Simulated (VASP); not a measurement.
# CsPbCl3 in VASP: settings compared

Aim: see how the results for CsPbCl3 move with the level of theory and the settings. Levels: r2SCAN, PBEsol. Tasks: single point.

Everything below comes from runs of VASP 6.6.1. Logs are shortened: lines on timing, memory, paths and dates and some standing lists are left out, and cuts for length are marked.

## 1. The cell of the first run

It takes space group Pm-3m (No. 221, cubic). The conventional cell has a = 5.567 Å, b = 5.567 Å, c = 5.567 Å, α = 90.00°, β = 90.00°, γ = 90.00°. Within 3.7 Å of Pb (site symmetry m-3m) lie 6 Cl at 2.78 Å. Within 5.2 Å of Cs (site symmetry m-3m) lie 12 Cl at 3.94 Å and 8 Pb at 4.82 Å. Within 3.7 Å of Cl (site symmetry 4/mmm) lie 2 Pb at 2.78 Å.

## 2. Single point, r2SCAN, non-collinear spin, zero start, spin-orbit coupling

The input, POSCAR:

```
CsPbCl3
1.0
    5.5673814169      0.0000000000      0.0000000000
    0.0000000000      5.5673814169      0.0000000000
    0.0000000000      0.0000000000      5.5673814169
Pb Cs Cl
1 1 3
Direct
    0.5000000000      0.5000000000      0.5000000000
    0.0000000000      0.0000000000      0.0000000000
    0.5000000000      0.0000000000      0.5000000000
    0.0000000000      0.5000000000      0.5000000000
    0.5000000000      0.5000000000      0.0000000000
```

The input, INCAR.step1:

```
PREC = Accurate
ENCUT = 520
ISMEAR = -1
SIGMA = 0.05
LREAL = False
LASPH = True
NELM = 150
MAGMOM = 0 0 0 0 0 0 0 0 0 0 0 0 0 0 0
LSORBIT = True
GGA_COMPAT = False
NBANDS = 59
GGA = PE
ALGO = Normal
EDIFF = 1E-4
LWAVE = True
LCHARG = False
```

The input, INCAR.step2:

```
PREC = Accurate
ENCUT = 520
EDIFF = 1E-7
ISMEAR = -1
SIGMA = 0.05
LREAL = False
LASPH = True
NELM = 150
ALGO = Normal
ISIF = 2
LWAVE = False
LCHARG = False
MAGMOM = 0 0 0 0 0 0 0 0 0 0 0 0 0 0 0
LORBIT = 11
LSORBIT = True
GGA_COMPAT = False
LORBMOM = True
METAGGA = R2SCAN
LMIXTAU = True
NBANDS = 59
ISTART = 1
```

The input, KPOINTS:

```
Automatic mesh
0
Gamma
  5 5 5
```

Potentials or basis: VASP PAW PBE potentials, release 64 (Pb_d, Cs_sv, Cl).

On the command line:

```console
$ cat potpaw_PBE.64/Pb_d/POTCAR potpaw_PBE.64/Cs_sv/POTCAR potpaw_PBE.64/Cl/POTCAR > POTCAR
$ cp INCAR.step1 INCAR
$ mpirun -np 1 vasp_ncl > vasp.out
$ cp INCAR.step2 INCAR
$ mpirun -np 1 vasp_ncl > vasp.out
```

OUTCAR:

```text
PREC = Accurate
   ENCUT = 520
   EDIFF = 1E-7
   ISMEAR = -1
   LREAL = False
   LASPH = True
   NELM = 150
   ISIF = 2
   LORBIT = 11
   LSORBIT = True
   METAGGA = R2SCAN
   ISTART = 1

 ion  position               nearest neighbor table
   1  0.500  0.500  0.500-   3 2.78   4 2.78   5 2.78   5 2.78   3 2.78   4 2.78
   2  0.000  0.000  0.000-
   3  0.500  0.000  0.500-   1 2.78   1 2.78
   4  0.000  0.500  0.500-   1 2.78   1 2.78
   5  0.500  0.500  0.000-   1 2.78   1 2.78

  LATTYP: Found a simple cubic cell.
 ALAT       =     5.5673814169

  Lattice vectors:

 A1 = (   5.5673814169,   0.0000000000,   0.0000000000)
 A2 = (   0.0000000000,   5.5673814169,   0.0000000000)
 A3 = (   0.0000000000,   0.0000000000,   5.5673814169)

Analysis of symmetry for initial positions (statically):
=====================================================================
 Subroutine PRICEL returns:
 Original cell was already a primitive cell.

 Routine SETGRP: Setting up the symmetry group for a
 simple cubic supercell.

 Subroutine GETGRP returns: Found 48 space group operations
 (whereof 48 operations were pure point group operations)
 out of a pool of 48 trial point group operations.

The static configuration has the point symmetry O_h .

Analysis of symmetry for dynamics (positions and initial velocities):
=====================================================================
 Subroutine PRICEL returns:
 Original cell was already a primitive cell.

 Routine SETGRP: Setting up the symmetry group for a
 simple cubic supercell.

 Subroutine GETGRP returns: Found 48 space group operations
 (whereof 48 operations were pure point group operations)
 out of a pool of 48 trial point group operations.

The dynamic configuration has the point symmetry O_h .

Analysis of structural, dynamic, and magnetic symmetry:
=====================================================================
 Subroutine PRICEL returns:
 Original cell was already a primitive cell.

 Routine SETGRP: Setting up the symmetry group for a
 simple cubic supercell.

 Subroutine GETGRP returns: Found 48 space group operations
 (whereof 48 operations were pure point group operations)
 out of a pool of 48 trial point group operations.

The overall configuration has the point symmetry O_h .

 Subroutine INISYM returns: Found 48 space group operations
 (whereof 48 operations are pure point group operations),
 and found     1 'primitive' translations

----------------------------------------------------------------------------------------
[... 764 lines left out ...]
  free  energy   TOTEN  =      -108.6222355771 eV

  energy  without entropy=     -108.6222355770  energy(sigma->0) =     -108.62223558

 orbital moment (x)

 # of ion     p       d       tot
 ----------------------------------------
  1         0.000  -0.000  -0.000
  2        -0.000   0.000   0.000
  3         0.000   0.000   0.000
  4         0.000   0.000   0.000
  5         0.000   0.000   0.000
 ----------------------------------------
           -0.000  -0.000  -0.000

 orbital moment (y)

 # of ion     p       d       tot
 ----------------------------------------
  1         0.000   0.000   0.000
  2         0.000  -0.000  -0.000
  3         0.000   0.000   0.000
  4         0.000   0.000   0.000
  5         0.000   0.000   0.000
 ----------------------------------------
            0.000   0.000   0.000

 orbital moment (z)

 # of ion     p       d       tot
 ----------------------------------------
  1         0.000   0.000   0.000
  2         0.000   0.000   0.000
  3         0.000   0.000   0.000
  4         0.000   0.000   0.000
  5         0.000   0.000   0.000
 ----------------------------------------
            0.000   0.000   0.000

 Spin-Orbit-Coupling matrix elements

 Ion:    1  E_soc:     -0.6598512
 l=   1
     0.0000000    -0.0457946    -0.0457946
    -0.0457946     0.0000000    -0.0457946
    -0.0457946    -0.0457946     0.0000000
 l=   2
     0.0000000    -0.0129501     0.0000000    -0.0129501    -0.0512305
    -0.0129501     0.0000000    -0.0384229    -0.0129501    -0.0128076
     0.0000000    -0.0384229     0.0000000    -0.0384229     0.0000000
    -0.0129501    -0.0129501    -0.0384229     0.0000000    -0.0128076
    -0.0512305    -0.0128076     0.0000000    -0.0128076     0.0000000
 l=   3
     0.0000000     0.0000000     0.0000000     0.0000000     0.0000000     0.0000000     0.0000000
     0.0000000     0.0000000     0.0000000     0.0000000     0.0000000     0.0000000     0.0000000
     0.0000000     0.0000000     0.0000000     0.0000000     0.0000000     0.0000000     0.0000000
     0.0000000     0.0000000     0.0000000     0.0000000     0.0000000     0.0000000     0.0000000
[... 69 lines left out ...]
 l=   2
     0.0000000     0.0000000     0.0000000     0.0000000     0.0000000
     0.0000000     0.0000000     0.0000000     0.0000000     0.0000000
     0.0000000     0.0000000     0.0000000     0.0000000     0.0000000
     0.0000000     0.0000000     0.0000000     0.0000000     0.0000000
     0.0000000     0.0000000     0.0000000     0.0000000     0.0000000
 l=   3
     0.0000000     0.0000000     0.0000000     0.0000000     0.0000000     0.0000000     0.0000000
     0.0000000     0.0000000     0.0000000     0.0000000     0.0000000     0.0000000     0.0000000
     0.0000000     0.0000000     0.0000000     0.0000000     0.0000000     0.0000000     0.0000000
     0.0000000     0.0000000     0.0000000     0.0000000     0.0000000     0.0000000     0.0000000
     0.0000000     0.0000000     0.0000000     0.0000000     0.0000000     0.0000000     0.0000000
     0.0000000     0.0000000     0.0000000     0.0000000     0.0000000     0.0000000     0.0000000
     0.0000000     0.0000000     0.0000000     0.0000000     0.0000000     0.0000000     0.0000000

 total charge

# of ion       s       p       d       tot
------------------------------------------
    1        1.515   0.448   9.861  11.823
    2        1.845   4.719   0.011   6.575
    3        1.608   3.562   0.000   5.170
    4        1.608   3.562   0.000   5.170
    5        1.608   3.562   0.000   5.170
--------------------------------------------------
tot          8.184  15.852   9.872  33.908

 magnetization (x)

# of ion       s       p       d       tot
------------------------------------------
    1       -0.000  -0.000  -0.000  -0.000
    2        0.000  -0.000  -0.000  -0.000
    3       -0.000  -0.000   0.000  -0.000
    4       -0.000   0.000   0.000   0.000
    5       -0.000  -0.000   0.000  -0.000
--------------------------------------------------
tot         -0.000  -0.000  -0.000  -0.000

 magnetization (y)

# of ion       s       p       d       tot
------------------------------------------
    1        0.000  -0.000  -0.000  -0.000
    2        0.000  -0.000   0.000  -0.000
    3        0.000   0.000   0.000   0.000
    4       -0.000   0.000   0.000   0.000
    5        0.000   0.000   0.000   0.000
--------------------------------------------------
tot          0.000   0.000  -0.000   0.000

 magnetization (z)

# of ion       s       p       d       tot
------------------------------------------
    1       -0.000  -0.000   0.000  -0.000
    2       -0.000   0.000  -0.000  -0.000
    3       -0.000   0.000   0.000   0.000
    4       -0.000  -0.000   0.000  -0.000
    5       -0.000   0.000   0.000   0.000
--------------------------------------------------
tot         -0.000   0.000  -0.000   0.000
```

OSZICAR.step1:

```text
N       E                     dE             d eps       ncg     rms          rms(c)
DAV:   1     0.438161369736E+03    0.43816E+03   -0.18963E+04  1180   0.137E+03
DAV:   2     0.515103578471E+02   -0.38665E+03   -0.36389E+03  1361   0.332E+02
DAV:   3    -0.154179128869E+02   -0.66928E+02   -0.65497E+02  1578   0.158E+02
DAV:   4    -0.185751921825E+02   -0.31573E+01   -0.31417E+01  1480   0.412E+01
DAV:   5    -0.187316798835E+02   -0.15649E+00   -0.15635E+00  1664   0.837E+00    0.560E+00
DAV:   6    -0.179839038406E+02    0.74778E+00   -0.13816E+00  1760   0.107E+01    0.368E+00
DAV:   7    -0.179556424920E+02    0.28261E-01   -0.56517E-01  1840   0.594E+00    0.193E+00
DAV:   8    -0.179684298772E+02   -0.12787E-01   -0.73453E-02  1768   0.256E+00    0.747E-01
DAV:   9    -0.179699844697E+02   -0.15546E-02   -0.40370E-03  1656   0.495E-01    0.192E-01
DAV:  10    -0.179702386099E+02   -0.25414E-03   -0.45351E-03  1784   0.628E-01    0.985E-02
DAV:  11    -0.179705267412E+02   -0.28813E-03   -0.10607E-03  1576   0.285E-01    0.171E-02
DAV:  12    -0.179705464593E+02   -0.19718E-04   -0.62698E-05  1072   0.630E-02
   1 F= -.17970546E+02 E0= -.17970546E+02  d E =-.329031E-09  mag=     0.0000     0.0000     0.0000
```

Run time: 19 min. Hardware: 1 thread of Intel Xeon 8259CL, shared host; peak memory 0.78 GiB.

Results:

- Free energy: -108.6222 eV
- Pressure: 1.4 GPa
- Net moment: 0.00 μB per cell
- Valence electrons inside the program's atomic spheres: Pb 11.82; Cs 6.58; Cl 5.17

Moments on the atoms (μB; x, y, z):
```
Pb  0.00 0.00 0.00
Cs  0.00 0.00 0.00
Cl  0.00 0.00 0.00
Cl  0.00 0.00 0.00
Cl  0.00 0.00 0.00
```

Caveat: the PAW data sets were made with another functional, which shifts forces and pressure a little.

## 3. Single point, PBEsol (atoms moved at random)

The input, INCAR:

```
SYSTEM = CsPbCl3
ALGO = Normal ; EDIFF = 1E-6
ENCUT = 520 ; GGA = PS
ISIF = 2 ; ISMEAR = -1
LASPH = .True. ; LCHARG = .False.
LREAL = .False. ; LWAVE = .False.
NBANDS = 30 ; NELM = 60
PREC = Accurate ; SIGMA = 0.05
```

The input, KPOINTS:

```
k-points
0
Gamma
  5 5 5
  0 0 0
```

The input, POSCAR:

```
CsPbCl3
1.0
    5.6050000000      0.0000000000      0.0000000000
    0.0000000000      5.6050000000      0.0000000000
    0.0000000000      0.0000000000      5.6050000000
Pb Cs Cl
1 1 3
Direct
    0.4937920000      0.4986730000      0.5000720000
   -0.0069170000      0.0008100000      0.0009270000
    0.4971890000      0.0032210000      0.5056030000
   -0.0031200000      0.5006000000      0.5007600000
    0.5014110000      0.5033340000      0.0026590000
```

Potentials or basis: VASP PAW PBE potentials, release 64 (Pb_d, Cs_sv, Cl).

On the command line:

```console
$ cat potpaw_PBE.64/Pb_d/POTCAR potpaw_PBE.64/Cs_sv/POTCAR potpaw_PBE.64/Cl/POTCAR > POTCAR
$ mpirun -np 1 vasp_std > vasp.out
```

It took 3.3 min on 1 thread of Intel Xeon Platinum 8488C (Sapphire Rapids), shared host; peak memory 0.45 GiB.

It converged, with:

```
Free energy            : -18.3885 eV
Pressure               : 0.1 GPa
Largest force          : 0.086 eV/Å
Band gap on the k mesh : 2.84 eV
```

Forces in eV/Å, atoms in the order of the input:
```
Pb   0.047  0.062  0.037
Cs  -0.007 -0.003 -0.004
Cl  -0.002 -0.054 -0.003
Cl  -0.034 -0.002 -0.001
Cl  -0.004 -0.003 -0.029
```

Levels at points of the mesh, in eV from the valence-band top:
```tsv
k point	band 20	band 21	band 22	band 23	band 24	band 25
(0.00, 0.00, 0.00)	-1.91	-1.91	-1.91	3.83	4.82	4.82
```

Caveat: the cell differs from its parent crystal (atoms moved at random); the PAW data sets were made with another functional, which shifts forces and pressure a little; spin-orbit coupling is left out, which moves the levels of the heavy elements.

## 4. Single point, PBEsol

This run uses another cell than the first one, of 22.81 Å³/atom.

The input, INCAR:

```
  PREC = Accurate
  ENCUT = 520
  EDIFF = 1E-6
  ISMEAR = -1
  SIGMA = 0.05
  LREAL = False
  LASPH = True
  NELM = 100
  ALGO = Normal
  ISIF = 2
  LWAVE = False
  LCHARG = False
  GGA = PS
  NBANDS = 30
```

The input, KPOINTS:

```
regular mesh
0
Gamma
  5 5 5
```

The input, POSCAR:

```
CsPbCl3
1.0
    4.8492255245      0.0000000000      0.0000000000
    0.0000000000      4.8492255245      0.0000000000
    0.0000000000      0.0000000000      4.8492255245
Pb Cs Cl
1 1 3
Direct
    0.5000000000      0.5000000000      0.5000000000
    0.0000000000      0.0000000000      0.0000000000
    0.5000000000      0.0000000000      0.5000000000
    0.0000000000      0.5000000000      0.5000000000
    0.5000000000      0.5000000000      0.0000000000
```

On the command line:

```console
$ cat potpaw_PBE.64/Pb_d/POTCAR potpaw_PBE.64/Cs_sv/POTCAR potpaw_PBE.64/Cl/POTCAR > POTCAR
$ mpirun -np 1 vasp_std > vasp.out
```

Wall time 40 s (1 thread of AMD EPYC 7R43 (Zen 3), shared host); peak memory 0.18 GiB.

It converged, with:

```
Free energy            : -14.4276 eV
Pressure               : 30.1 GPa
Band gap on the k mesh : 1.58 eV
```

Levels at points of the mesh, in eV from the valence-band top:
```
           k point  band 20  band 21  band 22  band 23  band 24  band 25
(0.00, 0.00, 0.00)    -4.71    -4.71    -4.71     1.68     1.68     2.26
```

Caveat: the cell stands under pressure; the PAW data sets were made with another functional, which shifts forces and pressure a little; spin-orbit coupling is left out, which moves the levels of the heavy elements; an odd mesh through Γ misses points on the zone boundary, where band edges can lie.

## 5. The runs side by side

```tsv
level	spin	cell	gap on the mesh (eV)	pressure (GPa)
r2SCAN	non-collinear, zero start, SOC	a = 5.567 Å, 5 atoms, atomic positions A	-	1.4
PBEsol	off	a = 5.605 Å, 5 atoms, atomic positions B	2.84	0.1
PBEsol	off	a = 4.849 Å, 5 atoms, atomic positions A	1.58	30.1
```

Alike in all rows: task single point; potentials or basis VASP PAW PBE potentials, release 64 (Pb_d, Cs_sv, Cl); k mesh 5 × 5 × 5; cutoff (eV) 520; smearing fermi-dirac 0.05 eV.

Caveats: the PAW data sets were made with another functional, which shifts forces and pressure a little; spin-orbit coupling is left out, which moves the levels of the heavy elements (at least some runs); the cell stands under pressure (at least some runs); an odd mesh through Γ misses points on the zone boundary, where band edges can lie (at least some runs).

Total energies depend on the potentials used, so only differences within one code and one set of settings carry meaning.
